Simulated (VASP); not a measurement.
## C: single point with LDA

C:

```xyz
8
Lattice="0.0000 -4.2333 0.0000 -2.4456 -2.1167 -3.3597 2.4456 -2.1167 -3.3597" Properties=species:S:1:pos:R:3 pbc="T T T"
C     0.0707   -5.5735   -3.3597
C     0.0000   -3.5276    0.0000
C    -1.2228   -3.5276   -3.3597
C     1.2228   -3.5276   -3.3597
C     0.0000   -2.8224   -3.3597
C     0.0000   -0.7057    0.0000
C    -1.2228   -4.9390   -3.3597
C     1.2228   -4.9390   -3.3597
```

This cell differs from its parent crystal: atom 1 (C) moved +0.100 Å along Cartesian [1 1 0].

```
Program                : VASP 6.6.1
Task                   : single point
Functional             : LDA
Potentials or basis    : VASP PAW LDA potentials, release 64 (C)
Cutoff                 : 520 eV
k mesh                 : 10 × 10 × 10
Occupations            : gaussian, width 0.03 eV
Spin                   : no spin polarisation
Dipole correction      : no
Further INCAR settings : ALGO = Normal; EDIFF = 1e-06; NBANDS = 26
```

```json
{
  "Pressure": "2.2 GPa",
  "Largest force": "7.186 eV/Å",
  "Band gap on the k mesh": "zero (bands 16 and 17 overlap by 0.04 eV)"
}
```

Forces in eV/Å, atoms in the order of the input:
```
C   -5.496 -4.630  0.000
C    0.680 -0.363  0.000
C   -0.005  0.342  0.000
C   -0.057  0.536  0.000
C    0.849  1.397  0.000
C   -0.153  0.241  0.000
C    1.085  0.492  0.000
C    3.097  1.983  0.000
```

Stress tensor (GPa, compression positive):
```
 5.68  2.82  0.00
 2.82  0.97  0.00
 0.00  0.00 -0.10
```

Levels at points of the mesh, in eV from the Fermi level:
```csv
k point,band 14,band 15,band 16,band 17,band 18,band 19
"(0.00, 0.00, 0.00)",-3.39,-3.23,-2.65,0.98,3.13,3.54
"(0.50, 0.00, 0.00)",-5.06,-2.58,-2.27,1.23,1.62,7.12
"(0.00, 0.50, 0.00)",-4.75,-1.41,-1.08,0.85,1.24,7.56
"(0.50, 0.50, 0.00)",-5.66,-4.06,-3.68,4.58,5.06,5.54
"(0.50, 0.00, 0.50)",-5.50,-3.99,-3.88,4.96,5.05,5.24
"(0.00, 0.50, 0.50)",-2.30,-1.92,-1.78,1.96,2.28,2.70
```

Wall time 2.7 min on 1 thread of Intel(R) Xeon(R) 6975P-C (Granite Rapids), with other jobs on the host, peak memory 0.4 GiB.

Caveat: the cell differs from its parent crystal (atom 1 (C) moved +0.100 Å along Cartesian [1 1 0]); the stress differs along the axes, from -0 to 6 GPa; forces of over 1 eV/Å act on the atoms, so gaps and moduli don't describe the material at rest.
